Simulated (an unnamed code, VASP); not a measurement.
# One calculation of WSO, two programs

The input INCAR:

```
PREC = Accurate ; ENCUT = 520
EDIFF = 1E-6 ; ISMEAR = -1
SIGMA = 0.02 ; LREAL = F
LASPH = T ; NELM = 60
ALGO = Normal ; ISIF = 2
LWAVE = F ; LCHARG = F
LDIPOL = T ; IDIPOL = 3
DIPOL = 0.5 0.5 0.298 ; GGA = PE
NBANDS = 20
```

File KPOINTS:

```
regular mesh
0
Gamma
  12 12 1
```

The input POSCAR:

```
WSO
1.0
    3.0219892046      0.0000000000      0.0000000000
   -1.5109946023      2.6171194212      0.0000000000
    0.0000000000      0.0000000000     30.2124244000
W O S
1 1 1
Direct
    0.3333333333      0.6666666667      0.3030679408
    0.6666666667      0.3333333333      0.3409572312
    0.6666666667      0.3333333333      0.2496469029
```

Input for the unnamed code:

```yaml
crystal:
  lattice:
    - [3.0219892046, 0.0, 0.0]
    - [-1.5109946023, 2.6171194212, 0.0]
    - [0.0, 0.0, 30.2124244]
  atoms:
    - { symbol: W, position: [0.3333333333, 0.6666666667, 0.3030679408] }
    - { symbol: O, position: [0.6666666667, 0.3333333333, 0.3409572312] }
    - { symbol: S, position: [0.6666666667, 0.3333333333, 0.2496469029] }
  periodic: [true, true, false]
kpoints:
  mp_grid: { grid: [12, 12, 1] }
  band_path:
    path:
      - [0.0, 0.0, 0.0]
      - [0.5, 0.0, 0.0]
      - [0.3333333333, 0.3333333333, 0.0]
      - [0.05, 0.0, 0.0]
    npoints: 1
hamiltonian:
  xc: pbe
scf:
  occupations: { method: fermi_dirac, width: 0.02 }
  n_extra_bands: 4
output:
  forces: true
  stress: true
  eigenvalues: true
```

Change from the starting cell: hydrostatic strain +1.0%.

Alike in both runs: task single point; functional PBE; k mesh 12 × 12 × 1; occupations fermi-dirac, width 0.02 eV; no spin polarisation.

|  | VASP | unnamed code |
| --- | --- | --- |
| version | VASP 6.6.1 | unnamed code |
| potentials or method | VASP PAW PBE potentials, release 64 (W_sv, O, S) | plane waves, PAW |
| plane-wave cutoff (eV) | 520 | 420 |
| valence electrons in the cell | 26 | 26 |

|  | VASP | unnamed code | unnamed code less VASP |
| --- | --- | --- | --- |
| gap on the k mesh at the Fermi level (eV) | 1.32 | 1.33 | +0.003 |
| rms of the force components (eV/Å) | 0.210 | 0.168 | -0.0421 |

Atom by atom the forces differ by 0.066 eV/Å (rms over components).

Spin-orbit coupling is off throughout.

Cost of the runs:

|  | unnamed code | VASP |
| --- | --- | --- |
| wall time | 3.6 s | not given |
| run on | 4 threads | 1 core |
| processor | Arm Neoverse V1 | Intel Xeon Platinum 8259CL (Skylake/Cascade Lake) |
| launch command | `dft run input.yaml --threads 4 --pin off --max-ram 5529MiB --backend cpu --events-out ev --progress --plain --runs-dir out` | `mpirun -np 1 vasp_std > vasp.out` |

Each run was timed once on a host shared with other jobs, which can slow it. A run may also have computed things that aren't shown. The unnamed code was a development build.
